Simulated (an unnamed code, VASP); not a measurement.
# Ta2N in VASP and in the unnamed code

Contents of INCAR:

```
SYSTEM = Ta2N
  PREC = Accurate
  ENCUT = 520
  EDIFF = 1E-6
  ISMEAR = 0
  SIGMA = 0.15
  LREAL = .False.
  LASPH = .True.
  NELM = 60
  ALGO = Normal
  ISIF = 2
  LWAVE = .False.
  LCHARG = .False.
  GGA = PE
  NBANDS = 50
```

Contents of KPOINTS:

```
Automatic mesh
0
Gamma
  9 9 8
  0 0 0
```

Contents of POSCAR:

```
Ta2N
1.0
    5.4639445277      0.0000000000      0.0000000000
   -2.7319722638      4.7319147659      0.0000000000
    0.0000000000      0.0000000000      4.6875180103
Ta N
6 3
Direct
    0.7141172560      0.7141172560      0.7528547364
    0.0000000000      0.2858827440      0.7528547364
    0.2858827440      0.0000000000      0.7528547364
    0.2858827440      0.2858827440      0.2471452636
    0.0000000000      0.7141172560      0.2471452636
    0.7141172560      0.0000000000      0.2471452636
    0.6666666667      0.3333333333      0.5000000000
    0.3333333333      0.6666666667      0.5000000000
    0.0000000000      0.0000000000      0.0000000000
```

Input for the unnamed code:

```yaml
crystal:
  lattice:
    - [5.4639445277, 0.0, 0.0]
    - [-2.7319722638, 4.7319147659, 0.0]
    - [0.0, 0.0, 4.6875180103]
  atoms:
    - { symbol: Ta, position: [0.714117256, 0.714117256, 0.7528547364] }
    - { symbol: Ta, position: [0.0, 0.285882744, 0.7528547364] }
    - { symbol: Ta, position: [0.285882744, 0.0, 0.7528547364] }
    - { symbol: Ta, position: [0.285882744, 0.285882744, 0.2471452636] }
    - { symbol: Ta, position: [0.0, 0.714117256, 0.2471452636] }
    - { symbol: Ta, position: [0.714117256, 0.0, 0.2471452636] }
    - { symbol: "N", position: [0.6666666667, 0.3333333333, 0.5] }
    - { symbol: "N", position: [0.3333333333, 0.6666666667, 0.5] }
    - { symbol: "N", position: [0.0, 0.0, 0.0] }
basis:
  ecutwfc: 520.0
kpoints:
  mp_grid: { grid: [9, 9, 8] }
hamiltonian:
  xc: pbe
  pseudopotentials: { kind: paw, paw: { folder: soft_1 } }
scf:
  occupations: { method: gaussian, width: 0.15 }
output:
  forces: true
  stress: true
  eigenvalues: true
```

Alike in both runs: task single point; functional PBE; k mesh 9 × 9 × 8; occupations gaussian, width 0.15 eV; no spin polarisation.

```csv
,VASP,unnamed code
version,VASP 6.6.1,unnamed code
potentials or method,"VASP PAW PBE potentials, release 64 (Ta_pv, N)","scalar-relativistic, plane waves, PAW"
plane-wave cutoff (eV),520,520
valence electrons in the cell,81,93
```

The unnamed code gave:

| Quantity | Value |
| --- | --- |
| gap on the k mesh at the Fermi level (eV) | none |
| pressure (GPa) | 24.4 |
| traceless stress, the component that is largest in VASP (GPa) | 10.66 |
| rms of the force components (eV/Å) | 4.029 |

Q: Estimate VASP's values.

A: gap on the k mesh at the Fermi level (eV): none; pressure (GPa): 25.1; traceless stress, the component that is largest in VASP (GPa): 10.62; rms of the force components (eV/Å): 4.053.

Atom by atom the forces differ by 0.025 eV/Å (rms over components). A gap of «none» marks a metal or a gap that the smearing closes. VASP's potentials hold 81 valence electrons a cell and the unnamed code's 93, so a difference there can come from the potentials and not from the codes.

Neither program's run includes spin-orbit coupling.

Run times:

|  | VASP | unnamed code |
| --- | --- | --- |
| wall time | not given | 7.7 s |
| run on | 1 core | 4 threads |
| processor | Intel Xeon 8259CL | AMD EPYC 7B13 (Zen 3) |
| launch command | `mpirun -np 1 vasp_std > vasp.out` | `dft run input.yaml --threads 4 --pin off --max-ram 8192MiB --backend cpu --events-out ev --progress --plain --runs-dir out` |

Each time is that of a single run on a shared host, so it is rough. A time includes anything else that the run computed. The unnamed code was a development build.
